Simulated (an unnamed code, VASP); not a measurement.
# Two plane-wave programs on KBr

```xyz
2
Lattice="0.0142 3.3022 3.3022 3.3022 0.0142 3.3022 3.3164 3.3164 0.0000" Properties=species:S:1:pos:R:3 pbc="T T T"
K     0.0000    0.0000    0.0000
Br    3.3164    3.3164    3.3022
```

Change from the starting cell: shear_xy strain +0.9%.

Alike in both runs: task single point; functional HSE06; k mesh 4 × 4 × 4; no spin polarisation.

|  | VASP | unnamed code |
| --- | --- | --- |
| version | VASP 6.6.1 | unnamed code |
| potentials or method | VASP PAW PBE potentials, release 64 (K_sv, Br) | plane waves, PAW |
| plane-wave cutoff (eV) | 520 | 420 |
| occupations | gaussian, width 0.01 eV | fixed |
| valence electrons in the cell | 16 | 16 |

|  | VASP | unnamed code | unnamed code less VASP |
| --- | --- | --- | --- |
| gap on the k mesh at the Fermi level (eV) | 5.58 | 5.59 | +0.003 |
| pressure (GPa) | 0.5 | 0.4 | -0.02 |

The unnamed code's warnings: stress exchange threshold loose, stress scf threshold loose.

Time and hardware:

|  | VASP | unnamed code |
| --- | --- | --- |
| wall time | not given | 37 s |
| run on | 1 core | 4 threads |
| processor | AMD EPYC 7R43 (Zen 3) | not recorded |
| launch command | `mpirun -np 1 vasp_std > vasp.out` | `dft run input.yaml --threads 4 --pin off --max-ram 3686MiB --backend cpu --events-out ev --progress --plain --runs-dir out` |

Each run was timed once on a host shared with other jobs, which can slow it. A run may also have computed things that aren't shown. The unnamed code was a development build. These times show the scale of the cost.
